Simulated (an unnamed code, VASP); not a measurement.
# Si3N4 in VASP and in the unnamed code

```xyz
14
Lattice="7.6056 0.0000 0.0000 -3.8028 6.5867 0.0000 0.0000 0.0000 2.9057" Properties=species:S:1:pos:R:3 pbc="T T T"
Si    5.1845    1.1555    0.7264
Si    1.5916    5.0677    2.1792
Si    4.0127    3.9122    0.7264
Si   -1.3817    5.4312    2.1792
Si    2.2112    1.5190    0.7264
Si   -0.2099    2.6745    2.1792
N    -1.0184    2.1757    0.7264
N     5.2122    0.2059    2.1792
N     2.4278    4.6169    0.7264
N     4.8212    4.4110    2.1792
N    -1.4094    6.3808    0.7264
N     1.3750    1.9698    2.1792
N     3.8028    2.1956    0.7264
N     0.0000    4.3911    2.1792
```

Alike in both runs: task single point; functional PBE0; k mesh 3 × 3 × 6; no spin polarisation.

|  | VASP | unnamed code |
| --- | --- | --- |
| version | VASP 6.6.1 | unnamed code |
| potentials or method | VASP PAW PBE potentials, release 64 (Si, N) | plane waves, PAW |
| plane-wave cutoff (eV) | 520 | 420 |
| occupations | gaussian, width 0.01 eV | fixed |
| valence electrons in the cell | 64 | 64 |

|  | VASP | unnamed code | unnamed code less VASP |
| --- | --- | --- | --- |
| gap on the k mesh at the Fermi level (eV) | 6.54 | 6.54 | -0.002 |
| pressure (GPa) | -1.4 | -0.8 | +0.58 |
| traceless stress, the component that is largest in VASP (GPa) | -0.09 | -0.04 | +0.056 |
| rms of the force components (eV/Å) | 0.010 | 0.011 | +0.0010 |

Atom by atom the forces differ by 0.002 eV/Å (rms over components). The unnamed code's warnings: stress exchange threshold loose, stress scf threshold loose.

Cost of the runs:

- unnamed code: 97 s of wall time on 1 NVIDIA H100 GPU, with 2 threads of an AMD EPYC 7R13 (Zen 3).

Each time is that of a single run on a host shared with other jobs, which can slow it. A run may also have computed things that aren't shown. The unnamed code was a development build. These times show the scale of the cost.
